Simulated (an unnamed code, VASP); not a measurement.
# One calculation of Zr3N4, two programs

File INCAR:

```
SYSTEM = Zr3N4
PREC = Accurate ; ENCUT = 520
EDIFF = 1E-7 ; ISMEAR = -1
SIGMA = 0.02 ; LREAL = .False.
LASPH = .True. ; NELM = 120
ALGO = Normal ; ISIF = 2
LWAVE = .False. ; LCHARG = .False.
GGA = PE ; IBRION = 2
NSW = 80 ; EDIFFG = -0.02
GGA_COMPAT = .False. ; NELMIN = 4
KPAR = 4
```

KPOINTS

```
regular mesh
0
Gamma
  6 6 6
  0 0 0
```

The input POSCAR:

```
Zr3N4
1.0
   -3.4360952116      3.4360952116      3.4360952116
    3.4360952116     -3.4360952116      3.4360952116
    3.4360952116      3.4360952116     -3.4360952116
Zr N
6 8
Direct
    0.2500000000      0.6250000000      0.3750000000
    0.3750000000      0.2500000000      0.6250000000
    0.7500000000      0.8750000000      0.1250000000
    0.1250000000      0.7500000000      0.8750000000
    0.6250000000      0.3750000000      0.2500000000
    0.8750000000      0.1250000000      0.7500000000
    0.1374207936      0.1374207936      0.1374207936
    0.8625792064      0.5000000000      0.0000000000
    0.5000000000      0.0000000000      0.3625792064
    0.0000000000      0.8625792064      0.5000000000
    0.3625792064      0.5000000000      0.0000000000
    0.6374207936      0.6374207936      0.6374207936
    0.0000000000      0.3625792064      0.5000000000
    0.5000000000      0.0000000000      0.8625792064
```

Input for the unnamed code:

```yaml
crystal:
  lattice:
    - [-3.4360952116, 3.4360952116, 3.4360952116]
    - [3.4360952116, -3.4360952116, 3.4360952116]
    - [3.4360952116, 3.4360952116, -3.4360952116]
  atoms:
    - { symbol: Zr, position: [0.25, 0.625, 0.375] }
    - { symbol: Zr, position: [0.375, 0.25, 0.625] }
    - { symbol: Zr, position: [0.75, 0.875, 0.125] }
    - { symbol: Zr, position: [0.125, 0.75, 0.875] }
    - { symbol: Zr, position: [0.625, 0.375, 0.25] }
    - { symbol: Zr, position: [0.875, 0.125, 0.75] }
    - { symbol: "N", position: [0.1374207936, 0.1374207936, 0.1374207936] }
    - { symbol: "N", position: [0.8625792064, 0.5, 0.0] }
    - { symbol: "N", position: [0.5, 0.0, 0.3625792064] }
    - { symbol: "N", position: [0.0, 0.8625792064, 0.5] }
    - { symbol: "N", position: [0.3625792064, 0.5, 0.0] }
    - { symbol: "N", position: [0.6374207936, 0.6374207936, 0.6374207936] }
    - { symbol: "N", position: [0.0, 0.3625792064, 0.5] }
    - { symbol: "N", position: [0.5, 0.0, 0.8625792064] }
kpoints:
  mp_grid: { grid: [6, 6, 6] }
scf:
  occupations: { method: fermi_dirac, width: 0.02 }
hamiltonian:
  xc: pbe
  pseudopotentials: { kind: paw }
output:
  forces: true
  stress: true
  populations: true
  efg:
    quadrupole_moments_barn: { Zr: -0.176, "N": 0.02044 }
    contact_densities: true
relax:
  f_tol: 0.02
  max_steps: 60
```

Change from the starting cell: volume scaled by 1.06, ions relaxed.

Alike in both runs: task relaxation of the atoms; functional PBE; k mesh 6 × 6 × 6; occupations fermi-dirac, width 0.02 eV; no spin polarisation.

```csv
,VASP,unnamed code
version,VASP 6.6.1,unnamed code
potentials or method,"VASP PAW PBE potentials, release 64 (Zr_sv, N)","plane-wave PAW, scalar-relativistic"
plane-wave cutoff (eV),520,420
valence electrons in the cell,112,112
```

```tsv
	VASP	unnamed code	unnamed code less VASP
gap on the k mesh at the Fermi level, each at its own relaxed structure (eV)	0.74	0.78	+0.037
```

The unnamed code's warnings: stress scf threshold loose.

How long it took:

|  | unnamed code | VASP |
| --- | --- | --- |
| wall time | 21 s | not given |
| run on | 4 threads | 4 cores (one MPI rank each) |
| processor | Intel Xeon Platinum 8259CL (Skylake/Cascade Lake) | AMD EPYC 9R45 (Zen 5) |
| launch command | `dft run input.yaml --threads 4 --pin off --max-ram 8192MiB --backend cpu --events-out ev --progress --plain --runs-dir out` | `mpirun -np 4 vasp_std > vasp.out` |

Each time is that of a single run on a host shared with other jobs, which can slow it. The unnamed code's time covers its whole relaxation, of 4 steps. The unnamed code was a development build.
